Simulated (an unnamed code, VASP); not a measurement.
**Two plane-wave programs on TiSe2**

Contents of INCAR:

```
SYSTEM = TiSe2
PREC = Accurate
ENCUT = 500
EDIFF = 1E-6
ISMEAR = -1
SIGMA = 0.05
LREAL = .False.
LASPH = .True.
NELM = 120
ALGO = Normal
ISIF = 2
LWAVE = .False.
LCHARG = .False.
GGA = CA
NBANDS = 19
GGA_COMPAT = .False.
```

File KPOINTS:

```
Automatic mesh
0
Gamma
  9 9 5
  0 0 0
```

File POSCAR:

```
TiSe2
1.0
    3.5122677413      0.0000000000      0.0000000000
   -1.7561338707      3.0417130889      0.0000000000
    0.0000000000      0.0000000000      5.9637034838
Se Ti
2 1
Direct
    0.6666666667      0.3333333333      0.7448000000
    0.3333333333      0.6666666667      0.2552000000
    0.0000000000      0.0000000000      0.0000000000
```

File input.yaml:

```yaml
crystal:
  lattice:
    - [3.5122677413, 0.0, 0.0]
    - [-1.7561338707, 3.0417130889, 0.0]
    - [0.0, 0.0, 5.9637034838]
  atoms:
    - { symbol: Se, position: [0.6666666667, 0.3333333333, 0.7448] }
    - { symbol: Se, position: [0.3333333333, 0.6666666667, 0.2552] }
    - { symbol: Ti, position: [0.0, 0.0, 0.0] }
hamiltonian:
  xc: lda
  pseudopotentials: { kind: paw }
kpoints:
  mp_grid: { grid: [9, 9, 5] }
scf:
  occupations: { method: fermi_dirac, width: 0.05 }
output:
  forces: true
  stress: true
  eigenvalues: true
  write_density: true
  write_potential: true
  elf: true
  volumetric_format: npy
```

Alike in both runs: task single point; functional LDA; k mesh 9 × 9 × 5; occupations fermi-dirac, width 0.05 eV; no spin polarisation.

|  | VASP | unnamed code |
| --- | --- | --- |
| version | VASP 6.6.1 | unnamed code |
| potentials or method | VASP PAW LDA potentials, release 64 (Se, Ti_sv) | unnamed-code PAW |
| plane-wave cutoff (eV) | 500 | 420 |
| valence electrons in the cell | 24 | 44 |

The unnamed code gave:

* gap on the k mesh at the Fermi level (eV): none
* pressure (GPa): -3.2
* traceless stress, the component that is largest in VASP (GPa): 0.77
* rms of the force components (eV/Å): 0.040

Problem. Estimate VASP's values.

Solution. gap on the k mesh at the Fermi level (eV): none; pressure (GPa): -3.0; traceless stress, the component that is largest in VASP (GPa): 0.78; rms of the force components (eV/Å): 0.023.

LDA's correlation is that of Perdew and Zunger in VASP and of Perdew and Wang (1992) in the unnamed code. Atom by atom the forces differ by 0.017 eV/Å (rms over components). A gap of «none» marks a metal or a gap that the smearing closes. VASP's potentials hold 24 valence electrons a cell and the unnamed code's 44, so a difference there can come from the potentials and not from the codes.

Run times:

- unnamed code: 2.6 s of wall time on 2 threads of an Arm Neoverse V2, started by `dft run input.yaml --threads 2 --pin off --max-ram 5632MiB --backend cpu --events-out ev --progress --plain --runs-dir out`.

Each time is that of a single run on a shared host, so it is rough. A time includes anything else that the run computed. The unnamed code was a development build.
